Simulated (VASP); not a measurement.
# Au (Fm-3m) in VASP: further runs

Au is run at these levels: PBE; tasks: single point, relaxation of cell and atoms.

Everything below comes from runs of VASP 6.6.1. Logs are shortened: lines on timing, memory, paths and dates and some standing lists are left out, and cuts for length are marked.

## (1) The cell of the first run

The structure is cubic, space group Fm-3m (No. 225). The conventional cell has a = 4.130 Å, b = 4.130 Å, c = 4.130 Å, α = 90.00°, β = 90.00°, γ = 90.00°. Au (site symmetry m-3m) has 12 Au at 2.92 Å within 3.8 Å.

## (2) Single point, PBE

The input, INCAR:

```
SYSTEM = Au
PREC     = Accurate       ! precision mode
ENCUT    = 500            ! plane-wave cutoff, eV
EDIFF    = 1E-6           ! SCF threshold, eV
ISMEAR   = -1             ! smearing method
SIGMA    = 0.15           ! smearing width, eV
LREAL    = .False.        ! projectors in reciprocal space
LASPH    = .True.         ! aspherical terms in the spheres
NELM     = 120            ! most SCF steps
ALGO     = Normal         ! electronic algorithm
ISIF     = 2              ! what is computed and relaxed
LWAVE    = .False.        ! write WAVECAR
LCHARG   = .False.        ! write CHGCAR
GGA      = PE             ! functional
NBANDS   = 12             ! bands
GGA_COMPAT= .False.
```

The input, KPOINTS:

```
regular mesh
0
Gamma
  20 20 20
  0 0 0
```

The input, POSCAR:

```
Au
1.0
    0.0000000000      2.0651995008      2.0651995008
    2.0651995008      0.0000000000      2.0651995008
    2.0651995008      2.0651995008      0.0000000000
Au
1
Direct
    0.0000000000      0.0000000000      0.0000000000
```

Potentials or basis: VASP PAW PBE potentials, release 64 (Au).

Command:

```
$ cat potpaw_PBE.64/Au/POTCAR > POTCAR
$ mpirun -np 1 vasp_std > vasp.out
```

OUTCAR:

```text
SYSTEM = Au
   PREC = Accurate
   ENCUT = 500
   EDIFF = 1E-6
   ISMEAR = -1
   LREAL = .False.
   LASPH = .True.
   NELM = 120
   ISIF = 2
   GGA = PE

 ion  position               nearest neighbor table
   1  0.000  0.000  0.000-

  LATTYP: Found a face centered cubic cell.
 ALAT       =     4.1303990016

  Lattice vectors:

 A1 = (   0.0000000000,   2.0651995008,   2.0651995008)
 A2 = (   2.0651995008,   0.0000000000,   2.0651995008)
 A3 = (   2.0651995008,   2.0651995008,   0.0000000000)

Analysis of symmetry for initial positions (statically):
=====================================================================
 Subroutine PRICEL returns:
 Original cell was already a primitive cell.

 Routine SETGRP: Setting up the symmetry group for a
 face centered cubic supercell.

 Subroutine GETGRP returns: Found 48 space group operations
 (whereof 48 operations were pure point group operations)
 out of a pool of 48 trial point group operations.

The static configuration has the point symmetry O_h .

Analysis of symmetry for dynamics (positions and initial velocities):
=====================================================================
 Subroutine PRICEL returns:
 Original cell was already a primitive cell.

 Routine SETGRP: Setting up the symmetry group for a
 face centered cubic supercell.

 Subroutine GETGRP returns: Found 48 space group operations
 (whereof 48 operations were pure point group operations)
 out of a pool of 48 trial point group operations.

The dynamic configuration has the point symmetry O_h .

 Subroutine INISYM returns: Found 48 space group operations
 (whereof 48 operations are pure point group operations),
 and found     1 'primitive' translations

----------------------------------------------------------------------------------------

                                     Primitive cell

  volume of cell :      17.6164

  direct lattice vectors                    reciprocal lattice vectors
     0.000000000  2.065199501  2.065199501    -0.242107360  0.242107360  0.242107360
     2.065199501  0.000000000  2.065199501     0.242107360 -0.242107360  0.242107360
     2.065199501  2.065199501  0.000000000     0.242107360  0.242107360 -0.242107360

  length of vectors
     2.920633143  2.920633143  2.920633143     0.419342249  0.419342249  0.419342249

  position of ions in fractional coordinates (direct lattice)
     0.000000000  0.000000000  0.000000000

  ion indices of the primitive-cell ions
   primitive index   ion index
                 1           1

[... 79 lines left out ...]
   POTIM  = 0.5000    time-step for ionic-motion
   TEBEG  =    0.0;   TEEND  =   0.0 temperature during run
   PSTRESS=    0.0 pullay stress
   NELECT =      11.0000    total number of electrons
   NUPDOWN=      -1.0000    fix difference up-down
   EMIN   =  10.00;   EMAX   =-10.00  energy-range for DOS
   EFERMI =   0.00;   METHOD = LEGACY
   ISMEAR =    -1;   SIGMA  =   0.15  broadening in eV -4-tet -1-fermi 0-gaus
   EFERMI_NEDOS =   21; number of points for ismear=-14 and -15
   IALGO  =     38    algorithm
   IMIX   =      4    mixing-type and parameters
     AMIX     =   0.40;   BMIX     =  1.00
     AMIX_MAG =   1.60;   BMIX_MAG =  1.00
  volume/ion in A,a.u.               =      17.62       118.88
  Fermi-wavevector in a.u.,A,eV,Ry     =   1.399266  2.644230 26.639476  1.957946
  Thomas-Fermi vector in A             =   2.522343
   LORBIT       =      0    0 simple, 1 ext, 2 COOP (PROOUT), +10 PAW based schemes
   GGA     = PE    functional components
   LHFCALC =     F    Hartree Fock is set to
   AEXX    =    0.0000 exact exchange contribution
   IVDW    =     0    specifies the selected vdW correction
   LEPSILON=     F    determine dielectric tensor
   LRPA    =     F    only Hartree local field effects (RPA)
 non-spin polarized calculation
  energy-cutoff  :      500.00
  volume of cell :       17.62
 maximum number of plane-waves:       460
 NGX is ok and might be reduce to    24

 number of electron      11.0000001 magnetization

 Free energy of the ion-electron system (eV)
  ---------------------------------------------------
  ext. energy  EPLUGINS =         0.00000000
  ---------------------------------------------------
  free energy    TOTEN  =        -3.22868068 eV

  energy without entropy =       -3.20804865  energy(sigma->0) =       -3.21836466

 E-fermi :   8.9378     XC(G=0): -12.5193

 val. band max:        8.8875201804   @ k =   0.5000   0.3500   0.1500
 cond. band min:       8.9836087933   @ k =   0.5000   0.3000   0.1000
 fundamental gap:      0.0960886129
 Fermi energy:         8.9378101809

 k-point     1 :       0.0000    0.0000    0.0000
  band No.  band energies     occupation
      1      -0.5789      2.00000
      2       4.4115      2.00000
      3       4.4115      2.00000
      4       4.4115      2.00000
      5       5.8395      2.00000
      6       5.8395      2.00000
      7      23.4936      0.00000
      8      27.3023      0.00000
      9      27.3023      0.00000
     10      27.3023      0.00000
     11      32.1023      0.00000
     12      36.3844      0.00000
[... 331 lines left out ...]
 k-point    24 :      -0.3500    0.0500    0.0000
  band No.  band energies     occupation
      1       1.9232      2.00000
      2       4.4768      2.00000
      3       4.5340      2.00000
      4       5.5124      2.00000
      5       6.4524      2.00000
      6       6.9785      2.00000
      7      15.3753      0.00000
      8      23.5297      0.00000
      9      25.8736      0.00000
     10      27.4048      0.00000
     11      31.8341      0.00000
     12      32.6514      0.00000

 [... further k-points ...]

------------------------ aborting loop because EDIFF is reached ----------------------------------------

  FORCE on cell =-STRESS in cart. coord.  units (eV):
  Direction    XX          YY          ZZ          XY          YZ          ZX
  --------------------------------------------------------------------------------------
  -------------------------------------------------------------------------------------
  Total        0.3019989      0.3019989      0.3019989     -0.0000000      0.0000000      0.0000000
  in kB       27.4662853     27.4662853     27.4662853     -0.0000000      0.0000000      0.0000000
  external PRESSURE =      27.4662853 kB  Pullay stress =       0.0000000 kB

 VOLUME and BASIS-vectors are now :
 -----------------------------------------------------------------------------
  energy-cutoff  :      500.00
  volume of cell :       17.62
      direct lattice vectors                 reciprocal lattice vectors
     0.000000000  2.065199501  2.065199501    -0.242107360  0.242107360  0.242107360
     2.065199501  0.000000000  2.065199501     0.242107360 -0.242107360  0.242107360
     2.065199501  2.065199501  0.000000000     0.242107360  0.242107360 -0.242107360

 POSITION                                       TOTAL-FORCE (eV/Angst)
 -----------------------------------------------------------------------------------
      0.00000      0.00000      0.00000        -0.000000      0.000000     -0.000000
 -----------------------------------------------------------------------------------
    total drift:                               -0.000000      0.000000     -0.000000

  FREE ENERGIE OF THE ION-ELECTRON SYSTEM (eV)
  ---------------------------------------------------
  free  energy   TOTEN  =        -3.2286806777 eV

  energy  without entropy=       -3.2080486522  energy(sigma->0) =       -3.21836466
```

It took 32 s on 1 thread of Intel Xeon 8481C, shared host; peak memory 0.18 GiB.

What came out:

```yaml
Free_energy: -3.2287 eV
Pressure: 2.7 GPa
Band_gap_on_the_k_mesh: zero (an odd number of electrons rules out a gap without spin polarisation)
```

Caveat: spin-orbit coupling is left out, which moves the levels of the heavy elements.

## (3) Relaxation of cell and atoms, PBE, target pressure 7 GPa, at which the enthalpy is minimised

This run uses another cell than the first one, of 17.98 Å³/atom.

The input, INCAR:

```
SYSTEM = Au
  PREC = Accurate
  ENCUT = 500
  EDIFF = 1E-7
  ISMEAR = -1
  SIGMA = 0.15
  LREAL = .False.
  LASPH = .True.
  NELM = 120
  ALGO = Normal
  ISIF = 3
  LWAVE = .False.
  LCHARG = .False.
  GGA = PE
  IBRION = 2
  NSW = 80
  EDIFFG = -0.001
  PSTRESS = 70.0
  GGA_COMPAT = .False.
  NELMIN = 4
```

KPOINTS is that of step 2.

The input, POSCAR:

```
Au
1.0
    0.0000000000      2.0791539748      2.0791539748
    2.0791539748      0.0000000000      2.0791539748
    2.0791539748      2.0791539748      0.0000000000
Au
1
Direct
    0.0000000000      0.0000000000      0.0000000000
```

Potentials or basis: VASP PAW PBE potentials, release 64 (Au).

Command:

```
$ cat potpaw_PBE.64/Au/POTCAR > POTCAR
$ mpirun -np 1 vasp_std > vasp.out
```

OUTCAR:

```text
SYSTEM = Au
   PREC = Accurate
   ENCUT = 500
   EDIFF = 1E-7
   ISMEAR = -1
   LREAL = .False.
   LASPH = .True.
   NELM = 120
   ISIF = 3
   GGA = PE
   IBRION = 2
   NSW = 80
   EDIFFG = -0.001
   PSTRESS = 70.0
   NELMIN = 4

 ion  position               nearest neighbor table
   1  0.000  0.000  0.000-

  LATTYP: Found a face centered cubic cell.
 ALAT       =     4.1583079496

  Lattice vectors:

 A1 = (   0.0000000000,   2.0791539748,   2.0791539748)
 A2 = (   2.0791539748,   0.0000000000,   2.0791539748)
 A3 = (   2.0791539748,   2.0791539748,   0.0000000000)

Analysis of symmetry for initial positions (statically):
=====================================================================
 Subroutine PRICEL returns:
 Original cell was already a primitive cell.

[... 210 lines left out ...]
 cond. band min:      10.6701676051   @ k =   0.5000   0.3500   0.1500
 fundamental gap:      0.0146337735
 Fermi energy:        10.6627906593

 k-point     1 :       0.0000    0.0000    0.0000
  band No.  band energies     occupation
      1       0.0422      2.00000
      2       5.5534      2.00000
      3       5.5534      2.00000
      4       5.5534      2.00000
      5       7.2551      2.00000
      6       7.2551      2.00000
      7      25.0282      0.00000
      8      29.4132      0.00000
      9      29.4132      0.00000
[... 349 lines left out ...]
--------------------------------------- Ionic step        4  -------------------------------------------

 number of electron      11.0000000 magnetization

 Free energy of the ion-electron system (eV)
  ---------------------------------------------------
  ext. energy  EPLUGINS =         0.00000000
  ---------------------------------------------------
  free energy    TOTEN  =        -3.21568897 eV

  energy without entropy =       -3.19528151  energy(sigma->0) =       -3.20548524

 E-fermi :   9.3593     XC(G=0): -12.6712

 val. band max:        9.3233941752   @ k =   0.5000   0.3500   0.1500
 cond. band min:       9.4171984906   @ k =   0.5000   0.1000   0.0000
 fundamental gap:      0.0938043154
 Fermi energy:         9.3593397248

 k-point     1 :       0.0000    0.0000    0.0000
  band No.  band energies     occupation
      1      -0.4283      2.00000
      2       4.6936      2.00000
      3       4.6936      2.00000
      4       4.6936      2.00000
      5       6.1875      2.00000
      6       6.1875      2.00000
      7      23.8789      0.00000
      8      27.8348      0.00000
      9      27.8348      0.00000
[... 308 lines left out ...]
  energy  without entropy=       -3.1952815116  energy(sigma->0) =       -3.20548524

  enthalpy is  TOTEN    =        -2.4653627700 eV   P V=        0.7503261982

 reached required accuracy - stopping structural energy minimisation
```

CONTCAR:

```text
Au
   1.00000000000000
     0.0000000000000000    2.0477529129168452    2.0477529129168452
     2.0477529129168452   -0.0000000000000000    2.0477529129168452
     2.0477529129168452    2.0477529129168452   -0.0000000000000000
  Au
     1
Direct
     0.0000000000000000    0.0000000000000000    1.0000000000000000

  0.00000000E+00  0.00000000E+00  0.00000000E+00
```

It took 76 s on 1 thread of Intel Xeon 8481C, shared host; peak memory 0.18 GiB.

What came out:

```
Free energy                                                : -3.2157 eV
Relaxed volume                                             : 17.17 Å³/atom
Relaxed cell                                               : a = 2.896 Å, b = 2.896 Å, c = 2.896 Å, α = 60.00°, β = 60.00°, γ = 60.00°
Space group after relaxing (to 0.1 Å)                      : Fm-3m (No. 225)
Energy change on relaxing (the run minimises the enthalpy) : +16.0 meV/atom
Ionic steps                                                : 4
Pressure after relaxing                                    : 7.0 GPa
Band gap on the k mesh                                     : zero (an odd number of electrons rules out a gap without spin polarisation)
```

Step by step:
| step | energy change (eV) | largest force (eV/Å) | pressure (GPa) | volume (Å³) |
| --- | --- | --- | --- | --- |
| 1 | 0.0000 | 0.0000 | -0.22 | 17.98 |
| 2 | 0.1271 | 0.0000 | 23.36 | 15.95 |
| 3 | 0.0153 | 0.0000 | 6.84 | 17.19 |
| 4 | 0.0160 | 0.0000 | 7.00 | 17.17 |

Final structure:
```cif
data_structure
_symmetry_space_group_name_H-M 'P 1'
_symmetry_Int_Tables_number 1
_cell_length_a 2.8960
_cell_length_b 2.8960
_cell_length_c 2.8960
_cell_angle_alpha 60.000
_cell_angle_beta 60.000
_cell_angle_gamma 60.000
_cell_volume 17.17
loop_
_atom_site_label
_atom_site_type_symbol
_atom_site_fract_x
_atom_site_fract_y
_atom_site_fract_z
_atom_site_occupancy
Au1 Au 0.00000 0.00000 0.00000 1
```

Caveat: the cell is relaxed towards a set pressure, so the run minimises the enthalpy, not the energy; spin-orbit coupling is left out, which moves the levels of the heavy elements.

## (4) Single point, PBE

This run uses another cell than the first one, of 17.98 Å³/atom.

The input, INCAR:

```
SYSTEM = Au
ALGO = Normal
EDIFF = 1E-6
ENCUT = 500
GGA = PE
GGA_COMPAT = .False.
ISIF = 2
ISMEAR = -1
LASPH = .True.
LCHARG = .False.
LREAL = .False.
LWAVE = .False.
NBANDS = 12
NELM = 120
PREC = Accurate
SIGMA = 0.15
```

The input, KPOINTS:

```
k-points
0
Gamma
  20 20 20
  0 0 0
```

POSCAR is that of step 3.

Command:

```
$ cat potpaw_PBE.64/Au/POTCAR > POTCAR
$ mpirun -np 1 vasp_std > vasp.out
```

Wall time 64 s (1 thread of Intel Xeon 8481C, shared host); peak memory 0.18 GiB.

It converged, with:

- Free energy: -3.2317 eV
- Pressure: -0.2 GPa
- Band gap on the k mesh: zero (an odd number of electrons rules out a gap without spin polarisation)

Levels at points of the mesh, in eV from the Fermi level:
```
           k point  band 3  band 4  band 5  band 6  band 7  band 8  band 9  band 10
(0.00, 0.00, 0.00)   -4.42   -4.42   -3.04   -3.04   14.58   18.27   18.27    18.27
(0.50, 0.00, 0.00)   -4.45   -1.95   -1.95   -0.71    2.79   14.02   16.72    16.72
(0.50, 0.50, 0.00)   -1.99   -1.66   -1.66    1.17    5.35    9.85    9.85    16.63
```

Caveat: spin-orbit coupling is left out, which moves the levels of the heavy elements.

## (5) Single point, PBE

This run uses another cell than the first one, of 15.35 Å³/atom.

The input, INCAR:

```
ALGO = Normal
EDIFF = 1E-6
ENCUT = 500
GGA = PE
GGA_COMPAT = F
ISIF = 2
ISMEAR = -1
LASPH = T
LCHARG = T
LELF = T
LREAL = F
LVHAR = T
LWAVE = F
NBANDS = 12
NELM = 120
PREC = Accurate
SIGMA = 0.15
```

The input, KPOINTS:

```
k-points
0
Gamma
  20 20 20
```

The input, POSCAR:

```
Au
1.0
    0.0000000000      1.9724742286      1.9724742286
    1.9724742286      0.0000000000      1.9724742286
    1.9724742286      1.9724742286      0.0000000000
Au
1
Direct
    0.0000000000      0.0000000000      0.0000000000
```

Command:

```
$ cat potpaw_PBE.64/Au/POTCAR > POTCAR
$ mpirun -np 1 vasp_std > vasp.out
```

It took 16 s on 1 thread of Intel Xeon 8481C, shared host; peak memory 0.16 GiB.

It converged, with:

```yaml
Free_energy: -2.9944 eV
Pressure: 34.6 GPa
Band_gap_on_the_k_mesh: zero (an odd number of electrons rules out a gap without spin polarisation)
```

Levels at points of the mesh, in eV from the Fermi level:
```tsv
k point	band 3	band 4	band 5	band 6	band 7	band 8	band 9	band 10
(0.00, 0.00, 0.00)	-5.36	-5.36	-3.54	-3.54	14.25	18.86	18.86	18.86
(0.50, 0.00, 0.00)	-5.42	-2.10	-2.10	-1.52	3.62	13.73	17.84	17.84
(0.50, 0.50, 0.00)	-2.15	-1.71	-1.71	0.66	6.63	10.24	10.24	18.33
```

Caveat: the cell stands under pressure; spin-orbit coupling is left out, which moves the levels of the heavy elements.

## (6) Single point, PBE

This run uses another cell than the first one, of 16.31 Å³/atom.

The input, INCAR:

```
ALGO     = Normal         # electronic algorithm
EDIFF    = 1E-6           # SCF threshold, eV
ENCUT    = 500            # plane-wave cutoff, eV
GGA      = PE             # functional
GGA_COMPAT= F            
ISIF     = 2              # what is computed and relaxed
ISMEAR   = -1             # smearing method
LASPH    = T              # aspherical terms in the spheres
LCHARG   = T              # write CHGCAR
LELF     = T              # ELF
LREAL    = F              # projectors in reciprocal space
LVHAR    = T            
LWAVE    = F              # write WAVECAR
NBANDS   = 12             # bands
NELM     = 120            # most SCF steps
PREC     = Accurate       # precision mode
SIGMA    = 0.15           # smearing width, eV
```

KPOINTS is that of step 5.

The input, POSCAR:

```
Au
1.0
    0.0000000000      2.0130068520      2.0130068520
    2.0130068520      0.0000000000      2.0130068520
    2.0130068520      2.0130068520      0.0000000000
Au
1
Direct
    0.0000000000      0.0000000000      0.0000000000
```

Potentials or basis: VASP PAW PBE potentials, release 64 (Au).

Command:

```
$ cat potpaw_PBE.64/Au/POTCAR > POTCAR
$ mpirun -np 1 vasp_std > vasp.out
```

Run time: 36 s. Hardware: 1 thread of Intel Xeon 8481C, shared host; peak memory 0.18 GiB.

The run converged. Its results:

| Item | Value |
| --- | --- |
| Free energy | -3.1497 eV |
| Pressure | 17.7 GPa |
| Band gap on the k mesh | zero (an odd number of electrons rules out a gap without spin polarisation) |

Levels at points of the mesh, in eV from the Fermi level:
| k point | band 3 | band 4 | band 5 | band 6 | band 7 | band 8 | band 9 | band 10 |
| --- | --- | --- | --- | --- | --- | --- | --- | --- |
| (0.00, 0.00, 0.00) | -4.97 | -4.97 | -3.33 | -3.33 | 14.42 | 18.67 | 18.67 | 18.67 |
| (0.50, 0.00, 0.00) | -5.01 | -2.04 | -2.04 | -1.19 | 3.28 | 13.88 | 17.43 | 17.43 |
| (0.50, 0.50, 0.00) | -2.08 | -1.69 | -1.69 | 0.87 | 6.11 | 10.10 | 10.10 | 17.66 |

Caveat: the cell stands under pressure; spin-orbit coupling is left out, which moves the levels of the heavy elements.

## (7) Overview

| task | cell | gap on the mesh (eV) | pressure (GPa) |
| --- | --- | --- | --- |
| single point | a = 2.921 Å, angles 60.0°, 1 atom | none | 2.7 |
| relaxation of cell and atoms | relaxed to 7 GPa from a = 2.940 Å, angles 60.0°, 1 atom | none | 7.0 |
| single point | a = 2.940 Å, angles 60.0°, 1 atom | none | -0.2 |
| single point | a = 2.789 Å, angles 60.0°, 1 atom | none | 34.6 |
| single point | a = 2.847 Å, angles 60.0°, 1 atom | none | 17.7 |

Alike in all rows: level PBE; potentials or basis VASP PAW PBE potentials, release 64 (Au); no spin polarisation; k mesh 20 × 20 × 20; cutoff (eV) 500; smearing fermi-dirac 0.15 eV.

Caveats: spin-orbit coupling is left out, which moves the levels of the heavy elements; the cell stands under pressure (at least some runs); the cell is relaxed towards a set pressure, so the run minimises the enthalpy, not the energy (at least some runs).

Absolute energies hang on the potentials; compare differences alone.

The gap in the log of VASP goes by the Fermi energy; the results here count the filled bands.